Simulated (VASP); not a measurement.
# K2S (Fm-3m) in VASP: further runs, part 2 of 2

VASP 6.6.1. Earlier steps stand in the parts before.

### Step 3. Single point, r2SCAN

This run uses another cell than the first one, of 32.60 Å³/atom.

Input file POSCAR:

```
K2S
1.0
    0.0000000000      3.6568395433      3.6568395433
    3.6568395433      0.0000000000      3.6568395433
    3.6568395433      3.6568395433      0.0000000000
K S
2 1
Direct
    0.2500000000      0.2500000000      0.2500000000
    0.7500000000      0.7500000000      0.7500000000
    0.0000000000      0.0000000000      0.0000000000
```

Input file INCAR.step1:

```
  PREC = Accurate
  ENCUT = 550
  ISMEAR = -1
  SIGMA = 0.05
  LREAL = F
  LASPH = T
  NELM = 120
  NBANDS = 19
  GGA = PE
  ALGO = Normal
  EDIFF = 1E-5
  LWAVE = T
  LCHARG = F
  GGA_COMPAT = F
```

Input file INCAR.step2:

```
  PREC = Accurate
  ENCUT = 550
  EDIFF = 1E-6
  ISMEAR = -1
  SIGMA = 0.05
  LREAL = F
  LASPH = T
  NELM = 120
  ALGO = Normal
  ISIF = 2
  LWAVE = F
  LCHARG = F
  METAGGA = R2SCAN
  LMIXTAU = T
  NBANDS = 19
  ISTART = 1
  GGA_COMPAT = F
```

Input file KPOINTS:

```
Automatic mesh
0
Gamma
  6 6 6
```

Potentials or basis: VASP PAW PBE potentials, release 64 (K_sv, S).

Command:

```bash
$ cat potpaw_PBE.64/K_sv/POTCAR potpaw_PBE.64/S/POTCAR > POTCAR
$ cp INCAR.step1 INCAR
$ mpirun -np 1 vasp_std > vasp.out
$ cp INCAR.step2 INCAR
$ mpirun -np 1 vasp_std > vasp.out
```

OUTCAR:

```text
PREC = Accurate
   ENCUT = 550
   EDIFF = 1E-6
   ISMEAR = -1
   LREAL = F
   LASPH = T
   NELM = 120
   ISIF = 2
   METAGGA = R2SCAN
   ISTART = 1

 ion  position               nearest neighbor table
   1  0.250  0.250  0.250-   3 3.17   3 3.17   3 3.17   3 3.17   2 3.66   2 3.66   2 3.66   2 3.66
                             2 3.66   2 3.66
   2  0.750  0.750  0.750-   3 3.17   3 3.17   3 3.17   3 3.17   1 3.66   1 3.66   1 3.66   1 3.66
                             1 3.66   1 3.66
   3  0.000  0.000  0.000-   2 3.17   2 3.17   2 3.17   1 3.17   2 3.17   1 3.17   1 3.17   1 3.17

  LATTYP: Found a face centered cubic cell.
 ALAT       =     7.3136790866

  Lattice vectors:

 A1 = (   0.0000000000,   3.6568395433,   3.6568395433)
 A2 = (   3.6568395433,   0.0000000000,   3.6568395433)
 A3 = (   3.6568395433,   3.6568395433,   0.0000000000)

Analysis of symmetry for initial positions (statically):
=====================================================================
 Subroutine PRICEL returns:
 Original cell was already a primitive cell.
[... 158 lines left out ...]
  free energy    TOTEN  =       -23.80292921 eV

  energy without entropy =      -23.80292921  energy(sigma->0) =      -23.80292921

 E-fermi :   0.7444     XC(G=0):  -7.8608

 val. band max:       -0.4811875188   @ k =   0.5000   0.5000   0.0000
 cond. band min:       2.3712294461   @ k =   0.0000   0.0000   0.0000
 fundamental gap:      2.8524169650
 Fermi energy:         0.7444492401

 k-point     1 :       0.0000    0.0000    0.0000
  band No.  band energies     occupation
      1     -30.8696      2.00000
      2     -30.7768      2.00000
      3     -13.7011      2.00000
      4     -13.7011      2.00000
      5     -13.7011      2.00000
      6     -13.4446      2.00000
[... 329 lines left out ...]
      6     -13.4986      2.00000
[... 11 lines left out ...]
     18       7.7363      0.00000
     19       8.2785      0.00000

------------------------ aborting loop because EDIFF is reached ----------------------------------------

  FORCE on cell =-STRESS in cart. coord.  units (eV):
  Direction    XX          YY          ZZ          XY          YZ          ZX
  --------------------------------------------------------------------------------------
  -------------------------------------------------------------------------------------
  Total        0.5270205      0.5270205      0.5270205      0.0000000      0.0000000      0.0000000
  in kB        8.6335698      8.6335698      8.6335698      0.0000000      0.0000000      0.0000000
  external PRESSURE =       8.6335698 kB  Pullay stress =       0.0000000 kB

 VOLUME and BASIS-vectors are now :
 -----------------------------------------------------------------------------
  energy-cutoff  :      550.00
  volume of cell :       97.80
      direct lattice vectors                 reciprocal lattice vectors
     0.000000000  3.656839543  3.656839543    -0.136730090  0.136730090  0.136730090
     3.656839543  0.000000000  3.656839543     0.136730090 -0.136730090  0.136730090
     3.656839543  3.656839543  0.000000000     0.136730090  0.136730090 -0.136730090

 POSITION                                       TOTAL-FORCE (eV/Angst)
 -----------------------------------------------------------------------------------
      1.82842      1.82842      1.82842         0.000000      0.000000      0.000000
      5.48526      5.48526      5.48526        -0.000000     -0.000000     -0.000000
      0.00000      0.00000      0.00000        -0.000000      0.000000     -0.000000
 -----------------------------------------------------------------------------------
    total drift:                               -0.000000     -0.000000      0.000000

  FREE ENERGIE OF THE ION-ELECTRON SYSTEM (eV)
  ---------------------------------------------------
  free  energy   TOTEN  =       -23.8029292093 eV

  energy  without entropy=      -23.8029292093  energy(sigma->0) =      -23.80292921
```

OUTCAR.step1:

```text
PREC = Accurate
   ENCUT = 550
   ISMEAR = -1
   LREAL = F
   LASPH = T
[... 566 lines left out ...]
      1.82842      1.82842      1.82842        -0.000000     -0.000000     -0.000000
      5.48526      5.48526      5.48526         0.000000      0.000000      0.000000
      0.00000      0.00000      0.00000         0.000000      0.000000     -0.000000
 -----------------------------------------------------------------------------------
    total drift:                               -0.000000     -0.000000      0.000000

  FREE ENERGIE OF THE ION-ELECTRON SYSTEM (eV)
  ---------------------------------------------------
  free  energy   TOTEN  =        -9.3956397914 eV

  energy  without entropy=       -9.3956397914  energy(sigma->0) =       -9.39563979
```

Run time: 2.3 min. Hardware: 1 thread of Intel Xeon Platinum 8375C at 2.90GHz (Ice Lake), shared host; peak memory 0.26 GiB.

Results:

- Free energy: -23.8029 eV
- Pressure: 0.9 GPa
- Band gap on the k mesh: 2.85 eV (least direct gap 3.08 eV)

Levels at points of the mesh, in eV from the valence-band top:
| k point | band 9 | band 10 | band 11 | band 12 | band 13 | band 14 | band 15 | band 16 |
| --- | --- | --- | --- | --- | --- | --- | --- | --- |
| (0.00, 0.00, 0.00) | -10.08 | -0.23 | -0.23 | -0.23 | 2.85 | 5.95 | 5.95 | 8.13 |
| (0.50, 0.00, 0.00) | -9.84 | -0.62 | -0.08 | -0.08 | 5.02 | 5.79 | 6.31 | 6.31 |
| (0.50, 0.50, 0.00) | -9.79 | -0.75 | 0.00 | 0.00 | 3.72 | 5.97 | 7.25 | 7.38 |

Caveat: the PAW data sets were made with another functional, which shifts forces and pressure a little. A k mesh can miss the band edges.

### Step 4. Single point, r2SCAN

This run uses another cell than the first one, of 33.96 Å³/atom.

Input file POSCAR:

```
K2S
1.0
    0.0000000000      3.7069394613      3.7069394613
    3.7069394613      0.0000000000      3.7069394613
    3.7069394613      3.7069394613      0.0000000000
K S
2 1
Direct
    0.2500000000      0.2500000000      0.2500000000
    0.7500000000      0.7500000000      0.7500000000
    0.0000000000      0.0000000000      0.0000000000
```

Input file INCAR.step1:

```
PREC = Accurate
ENCUT = 550
ISMEAR = -1
SIGMA = 0.05
LREAL = False
LASPH = True
NELM = 120
NBANDS = 19
GGA = PE
ALGO = Normal
EDIFF = 1E-5
LWAVE = True
LCHARG = False
GGA_COMPAT = False
```

Input file INCAR.step2:

```
PREC = Accurate
ENCUT = 550
EDIFF = 1E-6
ISMEAR = -1
SIGMA = 0.05
LREAL = False
LASPH = True
NELM = 120
ALGO = Normal
ISIF = 2
LWAVE = False
LCHARG = False
METAGGA = R2SCAN
LMIXTAU = True
NBANDS = 19
ISTART = 1
GGA_COMPAT = False
```

Input file KPOINTS:

```
regular mesh
0
Gamma
  6 6 6
```

Command:

```bash
$ cat potpaw_PBE.64/K_sv/POTCAR potpaw_PBE.64/S/POTCAR > POTCAR
$ cp INCAR.step1 INCAR
$ mpirun -np 1 vasp_std > vasp.out
$ cp INCAR.step2 INCAR
$ mpirun -np 1 vasp_std > vasp.out
```

Run time: 1.9 min. Hardware: 1 thread of Intel Xeon Platinum 8375C at 2.90GHz (Ice Lake), shared host; peak memory 0.26 GiB.

The run converged. Its results:

* Free energy: -23.8137 eV
* Pressure: 0.0 GPa
* Band gap on the k mesh: 2.75 eV (least direct gap 2.94 eV)

Levels at points of the mesh, in eV from the valence-band top:
| k point | band 8 | band 9 | band 10 | band 11 | band 12 | band 13 | band 14 | band 15 | band 16 | band 17 |
| --- | --- | --- | --- | --- | --- | --- | --- | --- | --- | --- |
| (0.00, 0.00, 0.00) | -13.05 | -10.04 | -0.19 | -0.19 | -0.19 | 2.75 | 5.95 | 5.95 | 7.99 | 7.99 |
| (0.50, 0.00, 0.00) | -13.17 | -9.84 | -0.60 | -0.06 | -0.06 | 4.95 | 5.60 | 6.25 | 6.25 | 8.22 |
| (0.50, 0.50, 0.00) | -12.99 | -9.79 | -0.71 | 0.00 | 0.00 | 3.71 | 5.89 | 7.17 | 7.20 | 8.12 |

Caveat: the PAW data sets were made with another functional, which shifts forces and pressure a little. A k mesh can miss the band edges.

### Step 5. Overview

```csv
cell,gap on the mesh (eV),pressure (GPa)
"a = 5.135 Å, angles 60.0°, 3 atoms",2.91,1.4
"a = 5.172 Å, angles 60.0°, 3 atoms",2.85,0.9
"a = 5.242 Å, angles 60.0°, 3 atoms",2.75,0.0
```

Alike in all rows: task single point; level r2SCAN; potentials or basis VASP PAW PBE potentials, release 64 (K_sv, S); no spin polarisation; k mesh 6 × 6 × 6; cutoff (eV) 550; smearing fermi-dirac 0.05 eV.

Caveats: the PAW data sets were made with another functional, which shifts forces and pressure a little.

Absolute energies hang on the potentials; compare differences alone.
